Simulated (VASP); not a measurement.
Input of a VASP 6.6.1 run:

POSCAR

```
Al3As2N
1.0
    3.7167226902      0.0000000000      0.0000000000
   -1.8583613451      3.2187762685      0.0000000000
    0.0000000000      0.0000000000      9.1972326151
N As Al
1 2 3
Direct
    0.0000000000      0.0000000000     -0.0040244374
    0.3333333333      0.6666666667      0.3126474888
    0.6666666667      0.3333333333      0.6822357203
    0.3333333333      0.6666666667      0.0495753866
    0.6666666667      0.3333333333      0.4184323609
    0.0000000000      0.0000000000      0.7911334807
```

File INCAR.step1:

```
PREC     = Accurate       # precision mode
ENCUT    = 520            # plane-wave cutoff, eV
EDIFF    = 1E-5           # SCF threshold, eV
ISMEAR   = -1             # smearing method
SIGMA    = 0.02           # smearing width, eV
LREAL    = False          # projectors in reciprocal space
LASPH    = True           # aspherical terms in the spheres
NELM     = 120            # most SCF steps
ALGO     = Normal         # electronic algorithm
ISIF     = 2              # what is computed and relaxed
LWAVE    = True           # write WAVECAR
GGA      = PE             # functional
NBANDS   = 21             # bands
GGA_COMPAT= False
```

Contents of INCAR.step2:

```
PREC     = Accurate       # precision mode
ENCUT    = 520            # plane-wave cutoff, eV
EDIFF    = 1E-6           # SCF threshold, eV
ISMEAR   = -1             # smearing method
SIGMA    = 0.02           # smearing width, eV
LREAL    = False          # projectors in reciprocal space
LASPH    = True           # aspherical terms in the spheres
NELM     = 120            # most SCF steps
ALGO     = Normal         # electronic algorithm
ISIF     = 2              # what is computed and relaxed
LWAVE    = False          # write WAVECAR
LCHARG   = True           # write CHGCAR
GGA      = PE             # functional
LHFCALC  = True           # exact exchange
HFSCREEN = 0.2079         # screening, 1/A
PRECFOCK = Normal       
LELF     = True           # ELF
LVHAR    = True         
ISTART   = 1            
NBANDS   = 21             # bands
GGA_COMPAT= False
```

File KPOINTS:

```
regular mesh
0
Gamma
  6 6 2
```

Potentials or basis: VASP PAW PBE potentials, release 64 (N, As, Al).

Launch:

```console
$ cat potpaw_PBE.64/N/POTCAR potpaw_PBE.64/As/POTCAR potpaw_PBE.64/Al/POTCAR > POTCAR
$ cp INCAR.step1 INCAR
$ mpirun -np 1 vasp_std > vasp.out
$ cp INCAR.step2 INCAR
$ mpirun -np 1 vasp_std > vasp.out
```

Task: Predict the pressure.

Result: -0.1 GPa.

Task: Estimate the largest force.

Result: 0.143 eV/Å.

Task: Estimate the band gap on the k mesh.

Result: Zero (filled and empty bands touch).

Forces in eV/Å, atoms in the order of the input:
```
N    0.000  0.000 -0.023
As   0.000  0.000  0.002
As   0.000  0.000 -0.040
Al   0.000  0.000 -0.099
Al   0.000  0.000  0.017
Al   0.000  0.000  0.143
```

Caveat: the PAW data sets were made with another functional, which shifts forces and pressure a little.

The HSE06 single point behind this (6 atoms in its input) took 1.8 h on one MPI rank of Intel Xeon 8259CL. The host was shared with other jobs, which can slow a run.
